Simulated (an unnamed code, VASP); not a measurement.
**Two plane-wave programs on Cu**

```
Cu
1.0
     2.48833    0.00000    0.00000
    -1.24416    2.15496    0.00000
     0.00000    0.00000    4.06371
Cu
2
Cartesian
  0.0000 1.4366 1.0159
  1.2442 0.7183 3.0478
```

Alike in both runs: task single point; functional LDA; k mesh 21 × 21 × 12; occupations gaussian, width 0.15 eV; no spin polarisation.

```csv
,VASP,unnamed code
version,VASP 6.6.1,unnamed code
potentials or method,"VASP PAW LDA potentials, release 64 (Cu_sv_GW)","scalar-relativistic, plane waves, PAW"
plane-wave cutoff (eV),820,520
valence electrons in the cell,38,38
```

VASP gave:

```
gap on the k mesh at the Fermi level (eV)                     : none
pressure (GPa)                                                : -0.9
traceless stress, the component that is largest in VASP (GPa) : 1.34
```

Which values does the unnamed code return?

gap on the k mesh at the Fermi level (eV): none; pressure (GPa): -0.1; traceless stress, the component that is largest in VASP (GPa): 1.32.

The unnamed code warns that its potentials were made for another functional, while VASP's fit it. LDA's correlation is that of Perdew and Zunger in VASP and of Perdew and Wang (1992) in the unnamed code. A gap of «none» marks a metal or a gap that the smearing closes.

How long it took:

- unnamed code: 17 s of wall time on 1 thread of an Intel Xeon Platinum 8259CL (Skylake/Cascade Lake), started by `dft run input.yaml --threads 1 --pin off --max-ram 2048MiB --backend cpu --events-out ev --progress --plain --runs-dir out`.

Each time is that of a single run on a host shared with other jobs, which can slow it. A time includes anything else that the run computed. The unnamed code was a development build.
